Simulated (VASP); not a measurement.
# W3N4 (Pm-3m) in VASP: single point with PBEsol+U

Aim: the single point of W3N4 with PBEsol+U.

Program: VASP 6.6.1. These are calculated values, not measurements. Logs are shortened: lines on timing, memory, paths and dates and some standing lists are left out, and cuts for length are marked.

## (1) The cell of the first run

Symmetry: Pm-3m, No. 221, cubic system. Conventional cell: a = 4.122 Å, b = 4.122 Å, c = 4.122 Å, α = 90.00°, β = 90.00°, γ = 90.00°. Within 2.7 Å of W (site symmetry 4/mmm) lie 6 N at 2.06 Å. Within 2.7 Å of N (site symmetry m-3m) lie 6 W at 2.06 Å. Within 2.7 Å of N (site symmetry 4/mmm) lie 4 W at 2.06 Å.

## (2) Single point, PBEsol+U, collinear spin, ferromagnetic start

Contents of INCAR:

```
PREC = Accurate ; ENCUT = 520
EDIFF = 1E-7 ; ISMEAR = 0
SIGMA = 0.05 ; LREAL = F
LASPH = T ; NELM = 150
ALGO = Normal ; ISIF = 2
LWAVE = F ; LCHARG = F
ISPIN = 2 ; MAGMOM = 0.88 0.88 0.88 0.2 0.2 0.2 0.2
LORBIT = 11 ; NUPDOWN = 5.4
LMAXMIX = 4 ; LDAU = T
LDAUTYPE = 2 ; LDAUL = 2 -1
LDAUU = 3 0 ; LDAUJ = 0 0
LDAUPRINT = 1 ; GGA = PS
NBANDS = 44
```

Contents of KPOINTS:

```
regular mesh
0
Gamma
  5 5 5
```

Contents of POSCAR:

```
W3N4
1.0
    4.1219995300      0.0000000000      0.0000000000
    0.0000000000      4.1219995300      0.0000000000
    0.0000000000      0.0000000000      4.1219995300
W N
3 4
Direct
    0.5000000000      0.5000000000      0.0000000000
    0.0000000000      0.5000000000      0.5000000000
    0.5000000000      0.0000000000      0.5000000000
    0.5000000000      0.5000000000      0.5000000000
    0.5000000000      0.0000000000      0.0000000000
    0.0000000000      0.5000000000      0.0000000000
    0.0000000000      0.0000000000      0.5000000000
```

Potentials or basis: VASP PAW PBE potentials, release 64 (W_sv, N).

Started as:

```sh
$ cat potpaw_PBE.64/W_sv/POTCAR potpaw_PBE.64/N/POTCAR > POTCAR
$ mpirun -np 1 vasp_std > vasp.out
```

OUTCAR:

```text
PREC = Accurate
   ENCUT = 520
   EDIFF = 1E-7
   ISMEAR = 0
   LREAL = F
   LASPH = T
   NELM = 150
   ISIF = 2
   ISPIN = 2
   LORBIT = 11
   NUPDOWN = 5.4
   GGA = PS

 ion  position               nearest neighbor table
   1  0.500  0.500  0.000-   4 2.06   5 2.06   6 2.06   4 2.06   5 2.06   6 2.06   3 2.91   3 2.91
                             3 2.91   2 2.91   3 2.91   2 2.91   2 2.91   2 2.91
   2  0.000  0.500  0.500-   4 2.06   6 2.06   7 2.06   6 2.06   7 2.06   4 2.06   3 2.91   3 2.91
                             1 2.91   1 2.91   3 2.91   1 2.91   1 2.91   3 2.91
   3  0.500  0.000  0.500-   4 2.06   5 2.06   7 2.06   5 2.06   4 2.06   7 2.06   2 2.91   1 2.91
                             2 2.91   1 2.91   1 2.91   2 2.91   1 2.91   2 2.91
   4  0.500  0.500  0.500-   1 2.06   2 2.06   3 2.06   1 2.06   3 2.06   2 2.06
   5  0.500  0.000  0.000-   1 2.06   3 2.06   3 2.06   1 2.06
   6  0.000  0.500  0.000-   1 2.06   2 2.06   2 2.06   1 2.06
   7  0.000  0.000  0.500-   2 2.06   3 2.06   2 2.06   3 2.06

  LATTYP: Found a simple cubic cell.
 ALAT       =     4.1219995300

  Lattice vectors:

 A1 = (   4.1219995300,   0.0000000000,   0.0000000000)
 A2 = (   0.0000000000,   4.1219995300,   0.0000000000)
 A3 = (   0.0000000000,   0.0000000000,   4.1219995300)

Analysis of symmetry for initial positions (statically):
=====================================================================
 Subroutine PRICEL returns:
 Original cell was already a primitive cell.

 Routine SETGRP: Setting up the symmetry group for a
 simple cubic supercell.

 Subroutine GETGRP returns: Found 48 space group operations
 (whereof 48 operations were pure point group operations)
 out of a pool of 48 trial point group operations.

The static configuration has the point symmetry O_h .

Analysis of symmetry for dynamics (positions and initial velocities):
=====================================================================
 Subroutine PRICEL returns:
 Original cell was already a primitive cell.

 Routine SETGRP: Setting up the symmetry group for a
 simple cubic supercell.

 Subroutine GETGRP returns: Found 48 space group operations
 (whereof 48 operations were pure point group operations)
 out of a pool of 48 trial point group operations.

The dynamic configuration has the point symmetry O_h .

Analysis of structural, dynamic, and magnetic symmetry:
=====================================================================
 Subroutine PRICEL returns:
 Original cell was already a primitive cell.

 Routine SETGRP: Setting up the symmetry group for a
 simple cubic supercell.

 Subroutine GETGRP returns: Found 48 space group operations
 (whereof 48 operations were pure point group operations)
 out of a pool of 48 trial point group operations.

The overall configuration has the point symmetry O_h .

 Subroutine INISYM returns: Found 48 space group operations
 (whereof 48 operations are pure point group operations),
 and found     1 'primitive' translations

----------------------------------------------------------------------------------------

                                     Primitive cell

  volume of cell :      70.0364

  direct lattice vectors                    reciprocal lattice vectors
     4.121999530  0.000000000  0.000000000     0.242600707  0.000000000  0.000000000
     0.000000000  4.121999530  0.000000000     0.000000000  0.242600707  0.000000000
     0.000000000  0.000000000  4.121999530     0.000000000  0.000000000  0.242600707

  length of vectors
     4.121999530  4.121999530  4.121999530     0.242600707  0.242600707  0.242600707

  position of ions in fractional coordinates (direct lattice)
     0.500000000  0.500000000  0.000000000
     0.000000000  0.500000000  0.500000000
[... 89 lines left out ...]
   IALGO  =     38    algorithm
   IMIX   =      4    mixing-type and parameters
     AMIX     =   0.40;   BMIX     =  1.00
     AMIX_MAG =   1.60;   BMIX_MAG =  1.00
  volume/ion in A,a.u.               =      10.01        67.52
  Fermi-wavevector in a.u.,A,eV,Ry     =   1.571921  2.970500 33.619132  2.470936
  Thomas-Fermi vector in A             =   2.673433
   LORBIT       =     11    0 simple, 1 ext, 2 COOP (PROOUT), +10 PAW based schemes
 LDA+U is selected, type is set to LDAUTYPE =  2
   angular momentum for each species LDAUL =     2   -1
   U (eV)           for each species LDAUU =   3.0  0.0
   J (eV)           for each species LDAUJ =   0.0  0.0
   GGA     = PS    functional components
   LHFCALC =     F    Hartree Fock is set to
   AEXX    =    0.0000 exact exchange contribution
   IVDW    =     0    specifies the selected vdW correction
   LEPSILON=     F    determine dielectric tensor
   LRPA    =     F    only Hartree local field effects (RPA)
 spin polarized calculation
 Gauss-broadening in eV      SIGMA  =   0.05
  energy-cutoff  :      520.00
  volume of cell :       70.04
 maximum number of plane-waves:      1895
 NGX is ok and might be reduce to    32
   NGX = 15   NGY = 15   NGZ = 15

atom =   1  type =  1  l = 2

 onsite density matrix

spin component  1
[... 83 lines left out ...]
  o =  0.1717  v =  0.0000  0.0000  0.0000  0.0000  0.0000  0.0000 -0.0000 -0.0000  1.0000  0.0000      0.0000  0.0000  0.0000  0.0000  0.0000  0.0000  0.0000  0.0000  0.0000  0.0000
  o =  0.1849  v =  0.0000  0.0000  0.0000  0.0000  0.0000  0.0000 -1.0000 -0.0000 -0.0000 -0.0000      0.0000  0.0000  0.0000  0.0000  0.0000  0.0000  0.0000  0.0000  0.0000  0.0000
  o =  0.1849  v =  0.0000  0.0000  0.0000  0.0000  0.0000  1.0000  0.0000  0.0000  0.0000  0.0000      0.0000  0.0000  0.0000  0.0000  0.0000  0.0000  0.0000  0.0000  0.0000  0.0000
  o =  0.2815  v =  0.0000  0.0000  0.0000  0.0000  0.0000  0.0000 -0.0000  0.5000  0.0000  0.8660      0.0000  0.0000  0.0000  0.0000  0.0000  0.0000  0.0000  0.0000  0.0000  0.0000
  o =  0.2966  v =  0.0000  0.0000  0.0000  0.0000  0.0000  0.0000  0.0000 -0.8660 -0.0000  0.5000      0.0000  0.0000  0.0000  0.0000  0.0000  0.0000  0.0000  0.0000  0.0000  0.0000
  o =  0.3323  v =  0.0000  0.0000 -0.5000  0.0000 -0.8660  0.0000  0.0000  0.0000  0.0000  0.0000      0.0000  0.0000  0.0000  0.0000  0.0000  0.0000  0.0000  0.0000  0.0000  0.0000
  o =  0.3444  v =  0.0000  0.0000 -0.8660 -0.0000  0.5000  0.0000  0.0000  0.0000  0.0000  0.0000      0.0000  0.0000  0.0000  0.0000  0.0000  0.0000  0.0000  0.0000  0.0000  0.0000
  o =  0.5682  v =  0.0000  0.0000 -0.0000  1.0000  0.0000  0.0000  0.0000  0.0000  0.0000  0.0000      0.0000  0.0000  0.0000  0.0000  0.0000  0.0000  0.0000  0.0000  0.0000  0.0000
  o =  0.5792  v =  0.0000 -1.0000 -0.0000  0.0000 -0.0000  0.0000  0.0000  0.0000  0.0000  0.0000      0.0000  0.0000  0.0000  0.0000  0.0000  0.0000  0.0000  0.0000  0.0000  0.0000
  o =  0.5792  v =  1.0000  0.0000  0.0000  0.0000  0.0000  0.0000  0.0000  0.0000  0.0000  0.0000      0.0000  0.0000  0.0000  0.0000  0.0000  0.0000  0.0000  0.0000  0.0000  0.0000

 number of electron      62.0000006 magnetization       5.3999968

 Free energy of the ion-electron system (eV)
  ---------------------------------------------------
  ext. energy  EPLUGINS =         0.00000000
  ---------------------------------------------------
  free energy    TOTEN  =       -63.35721421 eV

  energy without entropy =      -63.35360875  energy(sigma->0) =      -63.35541148

 E-fermi :   9.5369     XC(G=0): -13.5322

 val. band max:       12.2511927771   @ k =   0.4000   0.2000   0.2000
 cond. band min:       9.5887027223   @ k =   0.0000   0.0000   0.0000
 fundamental gap:     -2.6624900548
 Fermi energy:        12.2969329622

 spin component 1

 k-point     1 :       0.0000    0.0000    0.0000
  band No.  band energies     occupation
      1     -64.3642      1.00000
      2     -64.2724      1.00000
      3     -64.2724      1.00000
      4     -29.2672      1.00000
      5     -29.2672      1.00000
      6     -29.2672      1.00000
[... 449 lines left out ...]
     42      19.0259      0.00000
     43      19.0259      0.00000
 Fermi energy:         9.5368970004

 spin component 2

 k-point     1 :       0.0000    0.0000    0.0000
  band No.  band energies     occupation
      1     -63.7442      1.00000
      2     -63.6550      1.00000
      3     -63.6550      1.00000
      4     -28.4340      1.00000
      5     -28.4340      1.00000
      6     -28.4340      1.00000
[... 449 lines left out ...]
     42      19.7459      0.00000
     43      19.7459      0.00000
 [bands above 43 left out]

------------------------ aborting loop because EDIFF is reached ----------------------------------------

  FORCE on cell =-STRESS in cart. coord.  units (eV):
  Direction    XX          YY          ZZ          XY          YZ          ZX
  --------------------------------------------------------------------------------------
  -------------------------------------------------------------------------------------
  Total       19.3908213     19.3908213     19.3908213      0.0000000      0.0000000     -0.0000000
  in kB      443.5912507    443.5912507    443.5912507      0.0000000      0.0000000     -0.0000000
  external PRESSURE =     443.5912507 kB  Pullay stress =       0.0000000 kB

 VOLUME and BASIS-vectors are now :
 -----------------------------------------------------------------------------
  energy-cutoff  :      520.00
  volume of cell :       70.04
      direct lattice vectors                 reciprocal lattice vectors
     4.121999530  0.000000000  0.000000000     0.242600707  0.000000000  0.000000000
     0.000000000  4.121999530  0.000000000     0.000000000  0.242600707  0.000000000
     0.000000000  0.000000000  4.121999530     0.000000000  0.000000000  0.242600707

 POSITION                                       TOTAL-FORCE (eV/Angst)
 -----------------------------------------------------------------------------------
      2.06100      2.06100      0.00000         0.000000      0.000000      0.000000
      0.00000      2.06100      2.06100         0.000000      0.000000      0.000000
      2.06100      0.00000      2.06100         0.000000      0.000000      0.000000
      2.06100      2.06100      2.06100         0.000000      0.000000      0.000000
      2.06100      0.00000      0.00000         0.000000      0.000000      0.000000
      0.00000      2.06100      0.00000         0.000000      0.000000      0.000000
      0.00000      0.00000      2.06100         0.000000      0.000000      0.000000
 -----------------------------------------------------------------------------------
    total drift:                                0.000000     -0.000000     -0.000000

  FREE ENERGIE OF THE ION-ELECTRON SYSTEM (eV)
  ---------------------------------------------------
  free  energy   TOTEN  =       -63.3572142102 eV

  energy  without entropy=      -63.3536087535  energy(sigma->0) =      -63.35541148

 total charge

# of ion       s       p       d       tot
------------------------------------------
    1        2.332   6.438   3.462  12.232
    2        2.332   6.438   3.462  12.232
    3        2.332   6.438   3.462  12.232
    4        1.233   2.684   0.000   3.917
    5        1.244   2.526   0.000   3.770
    6        1.244   2.526   0.000   3.770
    7        1.244   2.526   0.000   3.770
--------------------------------------------------
tot         11.960  29.577  10.385  51.922

 magnetization (x)

# of ion       s       p       d       tot
------------------------------------------
    1        0.020   0.008   1.273   1.301
    2        0.020   0.008   1.273   1.301
    3        0.020   0.008   1.273   1.301
    4        0.003   0.129   0.000   0.133
    5        0.003   0.167   0.000   0.170
    6        0.003   0.167   0.000   0.170
    7        0.003   0.167   0.000   0.170
--------------------------------------------------
tot          0.072   0.655   3.818   4.546
```

It took 73 s on 1 thread of Intel Xeon Platinum 8259CL at 2.50GHz (Skylake/Cascade Lake), shared host; peak memory 0.22 GiB.

Results:

* Free energy: -63.3572 eV
* Pressure: 44.4 GPa
* Net moment: 5.40 μB per cell
* Site moments: W +1.30; N +0.13, +0.17 μB
* Valence electrons inside the program's atomic spheres: W 12.23; N 3.92, 3.77

Eigenvalues of the final occupation matrices:
| site | spin | trace | eigenvalues |
| --- | --- | --- | --- |
| site 1 d | 1 | 2.40 | 0.33 0.34 0.57 0.58 0.58 |
| site 1 d | 2 | 1.12 | 0.17 0.18 0.18 0.28 0.30 |
| site 2 d | 1 | 2.40 | 0.33 0.34 0.57 0.58 0.58 |
| site 2 d | 2 | 1.12 | 0.17 0.18 0.18 0.28 0.30 |
| site 3 d | 1 | 2.40 | 0.33 0.34 0.57 0.58 0.58 |
| site 3 d | 2 | 1.12 | 0.17 0.18 0.18 0.28 0.30 |

Caveat: the moment is held away from its start; the PAW data sets were made with another functional, which shifts forces and pressure a little; spin-orbit coupling is left out, which moves the levels of the heavy elements; the total moment is fixed, so each spin has its own Fermi level.
